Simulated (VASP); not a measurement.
A run of VASP 6.6.1:

The input INCAR:

```
  PREC = Accurate
  ENCUT = 600
  EDIFF = 1E-8
  ISMEAR = 0
  SIGMA = 0.01
  LREAL = False
  LASPH = True
  NELM = 120
  ALGO = Normal
  ISIF = 3
  LWAVE = False
  LCHARG = False
  GGA = PS
  NBANDS = 19
  IBRION = 6
  NFREE = 2
  POTIM = 0.015
  NSW = 1
  GGA_COMPAT = False
```

KPOINTS

```
Automatic mesh
0
Gamma
  6 6 6
```

The input POSCAR:

```
BaF2
1.0
    0.0000000000      2.9474809104      2.9474809104
    2.9474809104      0.0000000000      2.9474809104
    2.9474809104      2.9474809104      0.0000000000
Ba F
1 2
Direct
    0.0000000000      0.0000000000      0.0000000000
    0.2500000000      0.2500000000      0.2500000000
    0.7500000000      0.7500000000      0.7500000000
```

Potentials or basis: VASP PAW PBE potentials, release 64 (Ba_sv, F).

Launch:

```sh
$ cat potpaw_PBE.64/Ba_sv/POTCAR potpaw_PBE.64/F/POTCAR > POTCAR
$ mpirun -np 1 vasp_std > vasp.out
```

Hardware: 1 thread of Intel(R) Xeon(R) 6975P-C (Granite Rapids), with other jobs on the host.

Q: Estimate the wall time of this run.

A: It took 4.7 min on 1 thread of Intel(R) Xeon(R) 6975P-C (Granite Rapids), on a shared host, peak memory 0.31 GiB. Counts: scf iterations 177, k points 16.
